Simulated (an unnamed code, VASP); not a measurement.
S: VASP beside the unnamed code

```
S
1.0
     2.23228    0.00000    0.00000
     0.00000    2.23228    0.00000
     0.00000    0.00000    2.23228
S
1
Direct
  0.00000 0.00000 0.00000
```

Alike in both runs: task relaxation of cell and atoms; functional PBE; k mesh 16 × 16 × 16; occupations fermi-dirac, width 0.08 eV; no spin polarisation.

|  | VASP | unnamed code |
| --- | --- | --- |
| version | VASP 6.6.1 | unnamed code |
| potentials or method | VASP PAW PBE potentials, release 64 (S) | PAW with the unnamed code's default frozen-core files, scalar-relativistic |
| plane-wave cutoff (eV) | 600 | 420 |
| valence electrons in the cell | 6 | 6 |

|  | VASP | unnamed code | unnamed code less VASP |
| --- | --- | --- | --- |
| relaxed volume (Å³/atom) | 17.15 | 17.18 | +0.026 |
| relaxed cell length with the largest relative difference (Å) | 2.579 | 2.580 | +0.0013 |

Noted on VASP's run: the volume moved by over 15 %.
